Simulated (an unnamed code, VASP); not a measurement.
# FePt3: VASP beside the unnamed code

```
Fe Pt
1.0
     2.79630    0.00000    0.00000
    -1.39815    2.42167    0.00000
     0.00000    0.00000    8.80637
Fe Pt
1 3
Direct
  0.66667 0.33333 0.50000
  0.33333 0.66667 0.75000
  0.33333 0.66667 0.25000
  0.66667 0.33333 0.00000
```

Alike in both runs: task single point; functional PBE; k mesh 6 × 6 × 2; occupations gaussian, width 0.1 eV; collinear spin.

|  | VASP | unnamed code |
| --- | --- | --- |
| version | VASP 6.6.1 | unnamed code |
| potentials or method | VASP PAW PBE potentials, release 64 (Fe, Pt) | scalar-relativistic, plane waves, PAW |
| plane-wave cutoff (eV) | 520 | 420 |
| valence electrons in the cell | 38 | 70 |

|  | VASP | unnamed code | unnamed code less VASP |
| --- | --- | --- | --- |
| gap on the k mesh at the Fermi level (eV) | none | none | - |
| pressure (GPa) | 2.3 | 2.7 | +0.40 |
| traceless stress, the component that is largest in VASP (GPa) | 8.81 | 8.96 | +0.149 |
| rms of the force components (eV/Å) | 0.860 | 0.869 | +0.0088 |
| net moment per atom (μB) | 0.84 | 0.83 | -0.001 |
| size of the moment on the site where the two differ most (μB) | 3.02 | 3.06 | +0.039 |

Site moments also hang on the region over which each program counts them. Atom by atom the forces differ by 0.009 eV/Å (rms over components). A gap of «none» marks a metal or a gap that the smearing closes. VASP's potentials hold 38 valence electrons a cell and the unnamed code's 70, so a difference there can come from the potentials and not from the codes.

The k mesh is coarse, so the values compare programs but aren't converged. Neither program's run includes spin-orbit coupling.

Time and hardware:

|  | VASP | unnamed code |
| --- | --- | --- |
| wall time | not given | 9.8 s |
| run on | 1 core | 1 thread |
| processor | Intel Xeon Platinum 8259CL (Skylake/Cascade Lake) | AMD EPYC 7R43 (Zen 3) |
| launch command | `mpirun -np 1 vasp_std > vasp.out` | `dft run input.yaml --threads 1 --pin off --max-ram 2560MiB --backend cpu --events-out ev --progress --plain --runs-dir out` |

Each run was timed once on a host shared with other jobs, which can slow it. A run may also have computed things that aren't shown. The unnamed code was a development build.
